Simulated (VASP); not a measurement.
## Al5Co3Ni2: relaxation of cell and atoms with PBE

Crystal: Al5Co3Ni2.

```xyz
10
Lattice="2.8438 0.0472 0.0156 0.0472 2.9039 -0.0362 0.0801 -0.1854 14.9064" Properties=species:S:1:pos:R:3 pbc="T T T"
Al    1.4519    1.5175    0.0520
Al    1.5651    1.3897    3.1195
Al    1.4158    1.4381    6.0137
Al    1.3567    1.3108    8.9368
Al    1.5549    1.2412   11.8276
Co    0.0482    0.0025    4.4947
Co    0.0701   -0.1716   10.3885
Co    0.0138   -0.0810    7.3728
Ni    0.0680   -0.1460   13.3721
Ni    0.0434    0.0420    1.4497
```

| Quantity | Value |
| --- | --- |
| Program | VASP 6.6.1 |
| Task | relaxation of cell and atoms |
| Functional | PBE |
| Potentials or basis | VASP PAW PBE potentials, release 64 (Al, Co, Ni) |
| Cutoff | 600 eV |
| k mesh | 8 × 8 × 2 |
| Occupations | gaussian, width 0.2 eV |
| Spin | no spin polarisation |
| Dipole correction | no |
| Further INCAR settings | ALGO = Fast; EDIFF = 1e-07; IBRION = 2; EDIFFG = -0.025; NSW = 80; ISIF = 3 |

```yaml
Relaxed_volume: 11.83 Å³/atom
Relaxed_cell: a = 2.847 Å, b = 2.848 Å, c = 14.589 Å, α = 89.99°, β = 90.00°, γ = 90.01°
Space_group_after_relaxing_to_0.1_Å: P4/mmm (No. 123)
Energy_gained_by_relaxing: 49.9 meV/atom
Ionic_steps: 16
Pressure_after_relaxing: -0.2 GPa
Largest_force_after_relaxing: 0.011 eV/Å
Band_gap_on_the_k_mesh: zero (bands 31 and 32 overlap by 1.10 eV)
```

Forces on the atoms (eV/Å):
```
Al  -0.004  0.004  0.007
Al   0.004 -0.004 -0.002
Al   0.000 -0.004 -0.010
Al  -0.001  0.003 -0.007
Al   0.008 -0.007 -0.002
Co   0.000  0.003  0.003
Co  -0.004  0.002  0.003
Co  -0.001  0.003  0.010
Ni   0.003  0.005 -0.009
Ni  -0.005 -0.004  0.007
```

The path:
```tsv
step	energy change (eV)	largest force (eV/Å)	pressure (GPa)	volume (Å³)
1	0.0000	1.0941	-4.70	123.04
2	-0.3588	0.7591	2.70	116.69
3	-0.3627	0.7086	3.79	115.93
4	-0.4606	0.2380	-0.58	118.64
5	-0.4606	0.2428	-0.45	118.56
6	-0.4807	0.1922	-0.10	118.27
7	-0.4852	0.1779	0.17	118.07
8	-0.4912	0.0992	-0.11	118.24
9	-0.4934	0.0792	-0.41	118.45
10	-0.4951	0.0603	0.49	117.82
11	-0.4952	0.0608	0.36	117.91
12	-0.4974	0.0514	0.10	118.08
13	-0.4978	0.0575	-0.10	118.21
14	-0.4990	0.0365	0.04	118.12
15	-0.4991	0.0297	0.11	118.07
16	-0.4994	0.0110	-0.21	118.29
```

Final structure:
```
Al Co Ni
1.0
     2.84696    0.00012    0.00013
    -0.00054    2.84798    0.00002
    -0.00057    0.00133   14.58914
Al Co Ni
5 3 2
Direct
  0.50021 0.49978 0.99994
  0.50000 0.50044 0.20407
  0.50011 0.50016 0.40146
  0.50008 0.49972 0.59865
  0.49944 0.50010 0.79595
  0.00007 0.00014 0.30311
  0.99995 0.99983 0.69688
  0.00013 0.99981 0.49997
  0.99964 0.99963 0.89709
  0.00037 0.00040 0.10289
```

Levels at points of the mesh, in eV from the Fermi level:
| k point | band 29 | band 30 | band 31 | band 32 | band 33 | band 34 |
| --- | --- | --- | --- | --- | --- | --- |
| (0.00, 0.00, 0.00) | -0.71 | -0.68 | -0.48 | 0.19 | 1.84 | 1.84 |
| (0.50, 0.00, 0.00) | -1.02 | -0.76 | -0.75 | -0.57 | -0.04 | 0.14 |
| (0.00, 0.50, 0.00) | -1.02 | -0.76 | -0.75 | -0.57 | -0.04 | 0.14 |
| (0.50, 0.50, 0.00) | -0.17 | -0.15 | -0.14 | 1.60 | 1.60 | 1.66 |
| (0.00, 0.00, 0.50) | -0.71 | -0.67 | -0.47 | 0.52 | 0.57 | 3.63 |
| (0.50, 0.00, 0.50) | -1.00 | -0.78 | -0.77 | -0.56 | -0.06 | 0.16 |
| (0.00, 0.50, 0.50) | -1.00 | -0.78 | -0.77 | -0.56 | -0.06 | 0.16 |
| (0.50, 0.50, 0.50) | -0.14 | 0.52 | 0.53 | 0.58 | 0.58 | 1.82 |

Wall time 80 min on 1 thread of Intel(R) Xeon(R) Platinum 8259CL CPU @ 2.50GHz (Skylake/Cascade Lake), on a shared host, peak memory 0.52 GiB.

Caveat: the run has no spin polarisation. Spin polarisation is off, so any magnetic state and its effect on volume and gap are missing.
